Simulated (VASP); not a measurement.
A run of VASP 6.6.1 is set up as follows.

Contents of INCAR:

```
PREC = Accurate ; ENCUT = 400
EDIFF = 1E-6 ; ISMEAR = 0
SIGMA = 0.1 ; LREAL = False
LASPH = True ; NELM = 120
ALGO = Normal ; ISIF = 2
LWAVE = False ; LCHARG = False
LDIPOL = True ; IDIPOL = 3
DIPOL = 0.5 0.5 0.500 ; GGA = PE
IVDW = 12 ; NBANDS = 20
GGA_COMPAT = False ; NELMDL = -8
```

Contents of KPOINTS:

```
Automatic mesh
0
Gamma
  12 12 1
```

POSCAR

```
SnSe2
1.0
    3.9406884749      0.0000000000      0.0000000000
   -1.9703442374      3.2502250739      0.0000000000
    0.0000000000      0.0000000000     32.0000000000
Sn Se
1 2
Direct
   -0.0013892931     -0.0027785862      0.5000000000
    0.3340279799      0.6680559598      0.5536098042
    0.3340279799      0.6680559598      0.4463901958
```

Potentials or basis: VASP PAW PBE potentials, release 64 (Sn_d, Se).

The run is started by

```bash
$ cat potpaw_PBE.64/Sn_d/POTCAR potpaw_PBE.64/Se/POTCAR > POTCAR
$ mpirun -np 1 vasp_std > vasp.out
```

(1) Predict the largest force.

(2) Estimate the dispersion energy per atom.

(3) What does it give for the band gap on the k mesh?

Results:

(1) 0.013 eV/Å.

(2) -0.241 eV.

(3) zero (bands 13 and 14 overlap by 0.18 eV).

Caveat: the cell differs from its parent crystal (strain along x +0.050, then relaxed in part); spin-orbit coupling is left out, which moves the levels of the heavy elements.

The PBE+D3(BJ) single point behind this (3 atoms in its input) took 4.7 min of wall time on one MPI rank of AMD EPYC 9R45 (Zen 5). The host was shared, so the time is rough.
